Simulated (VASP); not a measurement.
## TiN (rocksalt type): relaxation of cell and atoms with r2SCAN

Crystal: TiN (rocksalt type).

```
CELL_PARAMETERS angstrom
0.00000 2.15443 2.15443
2.15443 0.00000 2.15443
2.15443 2.15443 0.00000
ATOMIC_POSITIONS crystal
Ti 0.00000 0.00000 0.00000
N 0.50000 0.50000 0.50000
```

```yaml
Program: VASP 6.6.1
Task: relaxation of cell and atoms
Functional: r2SCAN
Potentials_or_basis: VASP PAW PBE potentials, release 64 (Ti_sv, N)
Cutoff: 660 eV
k_mesh: 17 × 17 × 17
Occupations: fermi-dirac, width 0.08 eV
Spin: no spin polarisation
Dipole_correction: no
Further_INCAR_settings: ALGO = Normal; EDIFF = 1e-07; IBRION = 2; EDIFFG = -0.005; NSW = 60; ISIF = 3
```

```yaml
Relaxed_volume: 9.53 Å³/atom
Relaxed_cell: a = 2.998 Å, b = 2.998 Å, c = 2.998 Å, α = 60.00°, β = 60.00°, γ = 60.00°
Space_group_after_relaxing_to_0.1_Å: Fm-3m (No. 225)
Energy_gained_by_relaxing: 19.5 meV/atom
Ionic_steps: 4
Pressure_after_relaxing: 0.0 GPa
Band_gap_on_the_k_mesh: zero (an odd number of electrons rules out a gap without spin polarisation)
```

The path:
```
step  energy change (eV)  largest force (eV/Å)  pressure (GPa)  volume (Å³)
   1              0.0000                0.0000          -12.76        20.00
   2              0.0499                0.0000           23.63        17.78
   3             -0.0390                0.0000           -0.26        19.08
   4             -0.0390                0.0000            0.00        19.06
```

Final structure:
```xyz
2
Lattice="0.0000 2.1201 2.1201 2.1201 0.0000 2.1201 2.1201 2.1201 0.0000" Properties=species:S:1:pos:R:3 pbc="T T T"
Ti    2.1201    0.0000    2.1201
N     2.1201    2.1201    2.1201
```

Levels at points of the mesh, in eV from the Fermi level:
```csv
k point,band 6,band 7,band 8,band 9,band 10,band 11,band 12
"(0.00, 0.00, 0.00)",-2.38,-2.38,-2.38,-0.62,-0.62,-0.62,0.58
```

Run time: 40 min on 1 thread of Oxide Virtual Turin-like Processor, on a shared host, peak memory 0.19 GiB.

Caveat: the PAW data sets were made with another functional, which shifts forces and pressure a little; an odd number of electrons without spin polarisation forces a metal; a magnetic or distorted state may lie lower.
